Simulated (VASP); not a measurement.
# ZrC (Fm-3m) in VASP: notebook

The runs below take ZrC through single point, with PBE.

Everything below comes from runs of VASP 6.6.1. Logs are shortened: lines on timing, memory, paths and dates and some standing lists are left out, and cuts for length are marked.

### 1 The cell of the first run

Symmetry: Fm-3m, No. 225, cubic system. Conventional cell: a = 4.730 Å, b = 4.730 Å, c = 4.730 Å, α = 90.00°, β = 90.00°, γ = 90.00°. Zr (site symmetry m-3m) has 6 C at 2.37 Å within 3.1 Å. C (site symmetry m-3m) has 6 Zr at 2.37 Å within 3.1 Å.

### 2 Single point, PBE

Input file INCAR:

```
SYSTEM = ZrC
PREC = Accurate
ENCUT = 600
EDIFF = 1E-6
ISMEAR = -1
SIGMA = 0.02
LREAL = .FALSE.
LASPH = .TRUE.
NELM = 120
ALGO = Normal
ISIF = 2
LWAVE = .FALSE.
LCHARG = .TRUE.
GGA = PE
LELF = .TRUE.
LVHAR = .TRUE.
NBANDS = 15
GGA_COMPAT = .FALSE.
```

Input file KPOINTS:

```
Automatic mesh
0
G
  15 15 15
  0 0 0
```

Input file POSCAR:

```
ZrC
1.0
    0.0000000000      2.3650000000      2.3650000000
    2.3650000000      0.0000000000      2.3650000000
    2.3650000000      2.3650000000      0.0000000000
Zr C
1 1
Direct
    0.5000000000      0.5000000000      0.5000000000
    0.0000000000      0.0000000000      0.0000000000
```

Potentials or basis: VASP PAW PBE potentials, release 64 (Zr_sv, C).

Run with:

```bash
$ cat potpaw_PBE.64/Zr_sv/POTCAR potpaw_PBE.64/C/POTCAR > POTCAR
$ mpirun -np 1 vasp_std > vasp.out
```

OUTCAR:

```text
SYSTEM = ZrC
   PREC = Accurate
   ENCUT = 600
   EDIFF = 1E-6
   ISMEAR = -1
   LREAL = .FALSE.
   LASPH = .TRUE.
   NELM = 120
   ISIF = 2
   GGA = PE

 ion  position               nearest neighbor table
   1  0.500  0.500  0.500-   2 2.37   2 2.37   2 2.37   2 2.37   2 2.37   2 2.37
   2  0.000  0.000  0.000-   1 2.37   1 2.37   1 2.37   1 2.37   1 2.37   1 2.37

  LATTYP: Found a face centered cubic cell.
 ALAT       =     4.7300000000

  Lattice vectors:

 A1 = (   0.0000000000,   2.3650000000,   2.3650000000)
 A2 = (   2.3650000000,   0.0000000000,   2.3650000000)
 A3 = (   2.3650000000,   2.3650000000,   0.0000000000)

Analysis of symmetry for initial positions (statically):
=====================================================================
 Subroutine PRICEL returns:
 Original cell was already a primitive cell.

 Routine SETGRP: Setting up the symmetry group for a
 face centered cubic supercell.

 Subroutine GETGRP returns: Found 48 space group operations
 (whereof 48 operations were pure point group operations)
 out of a pool of 48 trial point group operations.

The static configuration has the point symmetry O_h .

Analysis of symmetry for dynamics (positions and initial velocities):
=====================================================================
 Subroutine PRICEL returns:
 Original cell was already a primitive cell.

 Routine SETGRP: Setting up the symmetry group for a
 face centered cubic supercell.

 Subroutine GETGRP returns: Found 48 space group operations
 (whereof 48 operations were pure point group operations)
 out of a pool of 48 trial point group operations.

The dynamic configuration has the point symmetry O_h .

 Subroutine INISYM returns: Found 48 space group operations
 (whereof 48 operations are pure point group operations),
 and found     1 'primitive' translations

----------------------------------------------------------------------------------------

                                     Primitive cell

  volume of cell :      26.4560

  direct lattice vectors                    reciprocal lattice vectors
     0.000000000  2.365000000  2.365000000    -0.211416490  0.211416490  0.211416490
     2.365000000  0.000000000  2.365000000     0.211416490 -0.211416490  0.211416490
     2.365000000  2.365000000  0.000000000     0.211416490  0.211416490 -0.211416490

  length of vectors
     3.344615075  3.344615075  3.344615075     0.366184103  0.366184103  0.366184103

[... 89 lines left out ...]
   TEBEG  =    0.0;   TEEND  =   0.0 temperature during run
   PSTRESS=    0.0 pullay stress
   NELECT =      16.0000    total number of electrons
   NUPDOWN=      -1.0000    fix difference up-down
   EMIN   =  10.00;   EMAX   =-10.00  energy-range for DOS
   EFERMI =   0.00;   METHOD = LEGACY
   ISMEAR =    -1;   SIGMA  =   0.02  broadening in eV -4-tet -1-fermi 0-gaus
   EFERMI_NEDOS =   21; number of points for ismear=-14 and -15
   IALGO  =     38    algorithm
   IMIX   =      4    mixing-type and parameters
     AMIX     =   0.40;   BMIX     =  1.00
     AMIX_MAG =   1.60;   BMIX_MAG =  1.00
  volume/ion in A,a.u.               =      13.23        89.27
  Fermi-wavevector in a.u.,A,eV,Ry     =   1.384439  2.616209 26.077880  1.916670
  Thomas-Fermi vector in A             =   2.508943
   LORBIT       =      0    0 simple, 1 ext, 2 COOP (PROOUT), +10 PAW based schemes
   GGA     = PE    functional components
   LHFCALC =     F    Hartree Fock is set to
   AEXX    =    0.0000 exact exchange contribution
   IVDW    =     0    specifies the selected vdW correction
   LEPSILON=     F    determine dielectric tensor
   LRPA    =     F    only Hartree local field effects (RPA)
 non-spin polarized calculation
  energy-cutoff  :      600.00
  volume of cell :       26.46
 maximum number of plane-waves:       905
   NGX = 13   NGY = 13   NGZ = 13

 number of electron      16.0000000 magnetization

 Free energy of the ion-electron system (eV)
  ---------------------------------------------------
  ext. energy  EPLUGINS =         0.00000000
  ---------------------------------------------------
  free energy    TOTEN  =       -19.46005943 eV

  energy without entropy =      -19.45956503  energy(sigma->0) =      -19.45981223

 E-fermi :   9.3855     XC(G=0): -12.0405

 val. band max:        9.3042831565   @ k =  -0.0667   0.0667   0.0000
 cond. band min:       9.3862305243   @ k =   0.3333   0.2667   0.0000
 fundamental gap:      0.0819473679
 Fermi energy:         9.3855205903

 k-point     1 :       0.0000    0.0000    0.0000
  band No.  band energies     occupation
      1     -38.7807      2.00000
      2     -16.5033      2.00000
      3     -16.5033      2.00000
      4     -16.5033      2.00000
      5      -1.8432      2.00000
      6      10.3264      0.00000
      7      10.3264      0.00000
      8      10.3264      0.00000
      9      10.4845      0.00000
     10      10.4845      0.00000
     11      10.4845      0.00000
     12      12.1554      0.00000
     13      12.1554      0.00000
     14      16.4910      0.00000
[... 401 lines left out ...]
      2     -16.7286      2.00000
      3     -16.5691      2.00000
      4     -16.5606      2.00000
      5      -1.0854      2.00000
      6       7.1018      2.00000
      7       8.7215      2.00000
      8       8.9645      2.00000
      9       9.9745      0.00000
     10      12.2876      0.00000
     11      12.6876      0.00000
     12      13.2945      0.00000
     13      15.1297      0.00000
     14      18.5813      0.00000
     15      21.9241      0.00000

 [... further k-points ...]

------------------------ aborting loop because EDIFF is reached ----------------------------------------

  FORCE on cell =-STRESS in cart. coord.  units (eV):
  Direction    XX          YY          ZZ          XY          YZ          ZX
  --------------------------------------------------------------------------------------
  -------------------------------------------------------------------------------------
  Total       -0.4632882     -0.4632882     -0.4632882      0.0000000     -0.0000000      0.0000000
  in kB      -28.0568185    -28.0568185    -28.0568185      0.0000000     -0.0000000      0.0000000
  external PRESSURE =     -28.0568185 kB  Pullay stress =       0.0000000 kB

 VOLUME and BASIS-vectors are now :
 -----------------------------------------------------------------------------
  energy-cutoff  :      600.00
  volume of cell :       26.46
      direct lattice vectors                 reciprocal lattice vectors
     0.000000000  2.365000000  2.365000000    -0.211416490  0.211416490  0.211416490
     2.365000000  0.000000000  2.365000000     0.211416490 -0.211416490  0.211416490
     2.365000000  2.365000000  0.000000000     0.211416490  0.211416490 -0.211416490

 POSITION                                       TOTAL-FORCE (eV/Angst)
 -----------------------------------------------------------------------------------
      2.36500      2.36500      2.36500         0.000000      0.000000      0.000000
      0.00000      0.00000      0.00000        -0.000000     -0.000000     -0.000000
 -----------------------------------------------------------------------------------
    total drift:                                0.000000      0.000000      0.000000

  FREE ENERGIE OF THE ION-ELECTRON SYSTEM (eV)
  ---------------------------------------------------
  free  energy   TOTEN  =       -19.4600594250 eV

  energy  without entropy=      -19.4595650271  energy(sigma->0) =      -19.45981223
```

OSZICAR:

```text
N       E                     dE             d eps       ncg     rms          rms(c)
DAV:   1     0.110801380030E+03    0.11080E+03   -0.92494E+03  3600   0.120E+03
DAV:   2    -0.162837303051E+02   -0.12709E+03   -0.11886E+03  4629   0.305E+02
DAV:   3    -0.228125475082E+02   -0.65288E+01   -0.64837E+01  5934   0.585E+01
DAV:   4    -0.229547760260E+02   -0.14223E+00   -0.14214E+00  4369   0.610E+00
DAV:   5    -0.229563959100E+02   -0.16199E-02   -0.16199E-02  4776   0.582E-01    0.197E+01
DAV:   6    -0.195910889589E+02    0.33653E+01   -0.64665E+00  4202   0.227E+01    0.674E+00
DAV:   7    -0.194772309818E+02    0.11386E+00   -0.63984E-01  4136   0.601E+00    0.592E+00
DAV:   8    -0.195038150429E+02   -0.26584E-01   -0.37244E-01  4286   0.476E+00    0.524E+00
DAV:   9    -0.194617177692E+02    0.42097E-01   -0.68987E-02  3971   0.192E+00    0.107E+00
DAV:  10    -0.194600723776E+02    0.16454E-02   -0.70522E-03  4713   0.682E-01    0.486E-02
DAV:  11    -0.194600675821E+02    0.47955E-05   -0.17015E-04  4163   0.123E-01    0.548E-02
DAV:  12    -0.194600616980E+02    0.58841E-05   -0.67750E-06  4522   0.219E-02    0.199E-02
DAV:  13    -0.194600595321E+02    0.21659E-05   -0.39359E-06  4497   0.123E-02    0.673E-03
DAV:  14    -0.194600594250E+02    0.10708E-06   -0.18904E-07  2241   0.293E-03
   1 F= -.19460059E+02 E0= -.19459812E+02  d E =-.494398E-03
```

Run time: 1.7 min. Hardware: 1 thread of Intel Xeon 8259CL, shared host; peak memory 0.2 GiB.

What came out:

```yaml
Free_energy: -19.4601 eV
Pressure: -2.8 GPa
Band_gap_on_the_k_mesh: zero (bands 8 and 9 overlap by 1.29 eV)
```

### 3 Single point, PBE

This run uses another cell than the first one, of 13.62 Å³/atom.

Input file INCAR:

```
SYSTEM = ZrC
ALGO = Normal ; EDIFF = 1E-6
ENCUT = 600 ; GGA = PE
GGA_COMPAT = .False. ; ISIF = 2
ISMEAR = -1 ; LASPH = .True.
LCHARG = .False. ; LREAL = .False.
LWAVE = .False. ; NBANDS = 15
NELM = 120 ; PREC = Accurate
SIGMA = 0.02
```

Input file KPOINTS:

```
k-points
0
Gamma
  15 15 15
  0 0 0
```

Input file POSCAR:

```
ZrC
1.0
    0.0000000000      2.3884173645      2.3884173645
    2.3884173645      0.0000000000      2.3884173645
    2.3884173645      2.3884173645      0.0000000000
Zr C
1 1
Direct
    0.5000000000      0.5000000000      0.5000000000
    0.0000000000      0.0000000000      0.0000000000
```

Potentials or basis: VASP PAW PBE potentials, release 64 (Zr_sv, C).

Run with:

```bash
$ cat potpaw_PBE.64/Zr_sv/POTCAR potpaw_PBE.64/C/POTCAR > POTCAR
$ mpirun -np 1 vasp_std > vasp.out
```

Run time: 87 s. Hardware: 1 thread of Intel Xeon 8259CL, shared host; peak memory 0.2 GiB.

The run converged. Its results:

```yaml
Free_energy: -19.4320 eV
Pressure: -8.7 GPa
Band_gap_on_the_k_mesh: zero (bands 8 and 9 overlap by 1.28 eV)
```

Levels at points of the mesh, in eV from the Fermi level:
```csv
k point,band 6,band 7,band 8,band 9,band 10,band 11
"(0.00, 0.00, 0.00)",0.94,0.94,0.94,1.09,1.09,1.09
```

Caveat: the cell stands under tension.

The gap in the log of VASP goes by the Fermi energy; the results here count the filled bands.